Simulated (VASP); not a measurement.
Here is a VASP 6.6.1 calculation.

The input INCAR:

```
SYSTEM = TaN
  PREC = Accurate
  ENCUT = 520
  EDIFF = 1E-6
  ISMEAR = 0
  SIGMA = 0.1
  LREAL = .FALSE.
  LASPH = .TRUE.
  NELM = 80
  ALGO = Normal
  ISIF = 2
  LWAVE = .FALSE.
  LCHARG = .FALSE.
  GGA = PE
  NBANDS = 51
```

The input KPOINTS:

```
Automatic mesh
0
G
  12 12 4
  0 0 0
```

POSCAR

```
TaN
1.0
    3.0310590305      0.0000000000      0.0000000000
   -1.5155295152      2.6249741208      0.0000000000
    0.0000000000      0.0000000000     13.5499121737
Ta N
5 5
Direct
    0.0000000000      0.0000000000     -0.0033778071
    0.3333333333      0.6666666667      0.2033778071
    0.0000000000      0.0000000000      0.4079371753
    0.6666666667      0.3333333333      0.6000000000
    0.3333333333      0.6666666667      0.7920628247
    0.6666666667      0.3333333333      0.1000000000
    0.6666666667      0.3333333333      0.3020485889
    0.3333333333      0.6666666667      0.5045362818
    0.0000000000      0.0000000000      0.6954637182
    0.6666666667      0.3333333333      0.8979514111
```

Potentials or basis: VASP PAW PBE potentials, release 64 (Ta_pv, N).

Command:

```sh
$ cat potpaw_PBE.64/Ta_pv/POTCAR potpaw_PBE.64/N/POTCAR > POTCAR
$ mpirun -np 1 vasp_std > vasp.out
```

**Question.** Predict the band gap on the k mesh.

**Answer.** Zero (bands 40 and 41 overlap by 1.57 eV).

**Question.** Estimate the largest force.

**Answer.** 0.011 eV/Å.

**Question.** What does it give for the pressure?

**Answer.** 0.8 GPa.

Stress tensor (GPa, compression positive):
```
0.74 0.00 0.00
0.00 0.74 0.00
0.00 0.00 0.83
```

Caveat: spin-orbit coupling is left out, which moves the levels of the heavy elements.

Timing: the PBE single point behind this (10 atoms in its input) took 15 min of wall time on one MPI rank of AMD EPYC 7R43 (Zen 3). The host was shared with other jobs, which can slow a run.
